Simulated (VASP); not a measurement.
# BAs (F-43m) in VASP: further runs

BAs is run at these levels: PBE; tasks: single point, relaxation of cell and atoms.

All numbers are computed with VASP 6.6.1; they aren't measurements. Logs are shortened: lines on timing, memory, paths and dates and some standing lists are left out, and cuts for length are marked.

### Step 1. The cell of the first run

It takes space group F-43m (No. 216, cubic). Conventional cell: a = 4.822 Å, b = 4.822 Å, c = 4.822 Å, α = 90.00°, β = 90.00°, γ = 90.00°. B (site symmetry -43m) has 4 As at 2.09 Å within 2.8 Å. As (site symmetry -43m) has 4 B at 2.09 Å within 2.8 Å.

### Step 2. Single point, PBE

Input file INCAR:

```
PREC     = Accurate       # precision mode
ENCUT    = 500            # plane-wave cutoff, eV
EDIFF    = 1E-6           # SCF threshold, eV
ISMEAR   = 0              # smearing method
SIGMA    = 0.01           # smearing width, eV
LREAL    = F              # projectors in reciprocal space
LASPH    = T              # aspherical terms in the spheres
NELM     = 120            # most SCF steps
ALGO     = Normal         # electronic algorithm
ISIF     = 2              # what is computed and relaxed
LWAVE    = F              # write WAVECAR
LCHARG   = F              # write CHGCAR
GGA      = PE             # functional
NBANDS   = 11             # bands
GGA_COMPAT= F
```

Input file KPOINTS:

```
Automatic mesh
0
Gamma
  10 10 10
```

Input file POSCAR:

```
BAs
1.0
    0.0000000000      2.4107944232      2.4107944232
    2.4107944232      0.0000000000      2.4107944232
    2.4107944232      2.4107944232      0.0000000000
B As
1 1
Direct
    0.0000000000      0.0000000000      0.0000000000
    0.7500000000      0.7500000000      0.7500000000
```

Potentials or basis: VASP PAW PBE potentials, release 64 (B, As).

On the command line:

```bash
$ cat potpaw_PBE.64/B/POTCAR potpaw_PBE.64/As/POTCAR > POTCAR
$ mpirun -np 1 vasp_std > vasp.out
```

OUTCAR:

```text
PREC = Accurate
   ENCUT = 500
   EDIFF = 1E-6
   ISMEAR = 0
   LREAL = F
   LASPH = T
   NELM = 120
   ISIF = 2
   GGA = PE

 ion  position               nearest neighbor table
   1  0.000  0.000  0.000-   2 2.09   2 2.09   2 2.09   2 2.09
   2  0.750  0.750  0.750-   1 2.09   1 2.09   1 2.09   1 2.09

  LATTYP: Found a face centered cubic cell.
 ALAT       =     4.8215888464

  Lattice vectors:

 A1 = (   0.0000000000,   2.4107944232,   2.4107944232)
 A2 = (   2.4107944232,   0.0000000000,   2.4107944232)
 A3 = (   2.4107944232,   2.4107944232,   0.0000000000)

Analysis of symmetry for initial positions (statically):
=====================================================================
 Subroutine PRICEL returns:
 Original cell was already a primitive cell.

 Routine SETGRP: Setting up the symmetry group for a
 face centered cubic supercell.

 Subroutine GETGRP returns: Found 24 space group operations
 (whereof 24 operations were pure point group operations)
 out of a pool of 48 trial point group operations.

The static configuration has the point symmetry T_d .

Analysis of symmetry for dynamics (positions and initial velocities):
=====================================================================
 Subroutine PRICEL returns:
 Original cell was already a primitive cell.

 Routine SETGRP: Setting up the symmetry group for a
 face centered cubic supercell.

 Subroutine GETGRP returns: Found 24 space group operations
 (whereof 24 operations were pure point group operations)
 out of a pool of 48 trial point group operations.

The dynamic configuration has the point symmetry T_d .

 Subroutine INISYM returns: Found 24 space group operations
 (whereof 24 operations are pure point group operations),
 and found     1 'primitive' translations

----------------------------------------------------------------------------------------

                                     Primitive cell

  volume of cell :      28.0227

  direct lattice vectors                    reciprocal lattice vectors
     0.000000000  2.410794423  2.410794423    -0.207400513  0.207400513  0.207400513
     2.410794423  0.000000000  2.410794423     0.207400513 -0.207400513  0.207400513
     2.410794423  2.410794423  0.000000000     0.207400513  0.207400513 -0.207400513

  length of vectors
     3.409378169  3.409378169  3.409378169     0.359228226  0.359228226  0.359228226

  position of ions in fractional coordinates (direct lattice)
     0.000000000  0.000000000  0.000000000
     0.750000000  0.750000000  0.750000000

  ion indices of the primitive-cell ions
   primitive index   ion index
                 1           1
[... 85 lines left out ...]
   NUPDOWN=      -1.0000    fix difference up-down
   EMIN   =  10.00;   EMAX   =-10.00  energy-range for DOS
   EFERMI =   0.00;   METHOD = LEGACY
   ISMEAR =     0;   SIGMA  =   0.01  broadening in eV -4-tet -1-fermi 0-gaus
   EFERMI_NEDOS =   21; number of points for ismear=-14 and -15
   IALGO  =     38    algorithm
   IMIX   =      4    mixing-type and parameters
     AMIX     =   0.40;   BMIX     =  1.00
     AMIX_MAG =   1.60;   BMIX_MAG =  1.00
  volume/ion in A,a.u.               =      14.01        94.55
  Fermi-wavevector in a.u.,A,eV,Ry     =   1.077957  2.037043 15.809843  1.161991
  Thomas-Fermi vector in A             =   2.213882
   LORBIT       =      0    0 simple, 1 ext, 2 COOP (PROOUT), +10 PAW based schemes
   GGA     = PE    functional components
   LHFCALC =     F    Hartree Fock is set to
   AEXX    =    0.0000 exact exchange contribution
   IVDW    =     0    specifies the selected vdW correction
   LEPSILON=     F    determine dielectric tensor
   LRPA    =     F    only Hartree local field effects (RPA)
 non-spin polarized calculation
 Gauss-broadening in eV      SIGMA  =   0.01
  energy-cutoff  :      500.00
  volume of cell :       28.02
 maximum number of plane-waves:       728
 NGX is ok and might be reduce to    28

 number of electron       8.0000000 magnetization

 Free energy of the ion-electron system (eV)
  ---------------------------------------------------
  ext. energy  EPLUGINS =         0.00000000
  ---------------------------------------------------
  free energy    TOTEN  =       -11.41333026 eV

  energy without entropy =      -11.41333026  energy(sigma->0) =      -11.41333026

 E-fermi :   5.9571     XC(G=0): -10.4639

 val. band max:        5.8223011873   @ k =   0.0000   0.0000   0.0000
 cond. band min:       7.0261636718   @ k =   0.4000   0.4000   0.0000
 fundamental gap:      1.2038624845
 Fermi energy:         5.9570915670

 k-point     1 :       0.0000    0.0000    0.0000
  band No.  band energies     occupation
      1      -9.3276      2.00000
      2       5.8223      2.00000
      3       5.8223      2.00000
      4       5.8223      2.00000
      5       9.0643      0.00000
      6       9.0643      0.00000
      7       9.0643      0.00000
      8      10.1574      0.00000
      9      15.2719      0.00000
     10      18.6610      0.00000
     11      18.6610      0.00000
[... 309 lines left out ...]
 k-point    24 :       0.4000    0.3000    0.0000
  band No.  band energies     occupation
      1      -6.7594      2.00000
      2      -0.5613      2.00000
      3       1.9607      2.00000
      4       2.4363      2.00000
      5       7.5328      0.00000
      6       9.2070      0.00000
      7      14.4615      0.00000
      8      14.7089      0.00000
      9      17.6345      0.00000
     10      21.2870      0.00000
     11      21.5137      0.00000

 [... further k-points ...]

------------------------ aborting loop because EDIFF is reached ----------------------------------------

  FORCE on cell =-STRESS in cart. coord.  units (eV):
  Direction    XX          YY          ZZ          XY          YZ          ZX
  --------------------------------------------------------------------------------------
  -------------------------------------------------------------------------------------
  Total       -0.0729872     -0.0729872     -0.0729872     -0.0000000      0.0000000     -0.0000000
  in kB       -4.1729853     -4.1729853     -4.1729853     -0.0000000      0.0000000     -0.0000000
  external PRESSURE =      -4.1729853 kB  Pullay stress =       0.0000000 kB

 VOLUME and BASIS-vectors are now :
 -----------------------------------------------------------------------------
  energy-cutoff  :      500.00
  volume of cell :       28.02
      direct lattice vectors                 reciprocal lattice vectors
     0.000000000  2.410794423  2.410794423    -0.207400513  0.207400513  0.207400513
     2.410794423  0.000000000  2.410794423     0.207400513 -0.207400513  0.207400513
     2.410794423  2.410794423  0.000000000     0.207400513  0.207400513 -0.207400513

 POSITION                                       TOTAL-FORCE (eV/Angst)
 -----------------------------------------------------------------------------------
      0.00000      0.00000      0.00000        -0.000000      0.000000     -0.000000
      3.61619      3.61619      3.61619         0.000000     -0.000000      0.000000
 -----------------------------------------------------------------------------------
    total drift:                                0.000000      0.000000      0.000000

  FREE ENERGIE OF THE ION-ELECTRON SYSTEM (eV)
  ---------------------------------------------------
  free  energy   TOTEN  =       -11.4133302632 eV

  energy  without entropy=      -11.4133302632  energy(sigma->0) =      -11.41333026
```

OSZICAR:

```text
N       E                     dE             d eps       ncg     rms          rms(c)
DAV:   1     0.119907438887E+02    0.11991E+02   -0.37715E+03  1034   0.628E+02
DAV:   2    -0.112510616626E+02   -0.23242E+02   -0.21697E+02  1394   0.998E+01
DAV:   3    -0.119979280625E+02   -0.74687E+00   -0.74515E+00  1303   0.167E+01
DAV:   4    -0.119998246195E+02   -0.18966E-02   -0.18965E-02  1129   0.986E-01
DAV:   5    -0.119998275865E+02   -0.29669E-05   -0.29669E-05  1238   0.415E-02    0.474E+00
DAV:   6    -0.114722373000E+02    0.52759E+00   -0.15006E+00  1094   0.489E+00    0.231E+00
DAV:   7    -0.114192521104E+02    0.52985E-01   -0.17260E-01  1205   0.204E+00    0.961E-01
DAV:   8    -0.114128638982E+02    0.63882E-02   -0.19529E-02  1172   0.788E-01    0.954E-02
DAV:   9    -0.114131662850E+02   -0.30239E-03   -0.77284E-04  1181   0.158E-01    0.557E-02
DAV:  10    -0.114133238666E+02   -0.15758E-03   -0.19349E-04  1087   0.844E-02    0.119E-02
DAV:  11    -0.114133300049E+02   -0.61382E-05   -0.56445E-06  1263   0.158E-02    0.993E-03
DAV:  12    -0.114133302632E+02   -0.25831E-06   -0.28003E-06  1091   0.912E-03
   1 F= -.11413330E+02 E0= -.11413330E+02  d E =-.210839E-83
```

Wall time 12 s (1 thread of AMD EPYC 7R13 (Zen 3), shared host); peak memory 0.13 GiB.

What came out:

```yaml
Free_energy: -11.4133 eV
Pressure: -0.4 GPa
Band_gap_on_the_k_mesh: 1.20 eV (least direct gap 3.24 eV)
```

(Part 1 of 2 ends here.)
